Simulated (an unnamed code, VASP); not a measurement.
Ni: VASP beside the unnamed code

```xyz
1
Lattice="0.0000 1.7313 1.7313 1.7313 0.0000 1.7313 1.7313 1.7313 0.0000" Properties=species:S:1:pos:R:3 pbc="T T T"
Ni    0.0000    0.0000    0.0000
```

Alike in both runs: functional PBEsol; k mesh 28 × 28 × 28; occupations gaussian, width 0.1 eV; collinear spin.

The unnamed code relaxed the structure, and its values are those at the end. VASP's run is a single point on that final structure, the one shown.

|  | VASP | unnamed code |
| --- | --- | --- |
| version | VASP 6.6.1 | unnamed code |
| potentials or method | VASP PAW PBE potentials, release 64 (Ni) | scalar-relativistic, plane waves, PAW |
| plane-wave cutoff (eV) | 520 | 420 |
| valence electrons in the cell | 10 | 18 |

The unnamed code gave:

| Property | Result |
| --- | --- |
| gap on the k mesh at the Fermi level (eV) | none |
| pressure (GPa) | 0.0 |
| net moment per atom (μB) | 0.62 |
| size of the moment on the site where the two differ most (μB) | 0.65 |

**Question.** What did VASP give for the same quantities?

**Answer.** gap on the k mesh at the Fermi level (eV): none; pressure (GPa): -0.1; net moment per atom (μB): 0.60; size of the moment on the site where the two differ most (μB): 0.61.

VASP's potentials were made for PBE, not for PBEsol. Site moments also hang on the region over which each program counts them. A gap of «none» marks a metal or a gap that the smearing closes. VASP's potentials hold 10 valence electrons a cell and the unnamed code's 18, so a difference there can come from the potentials and not from the codes.
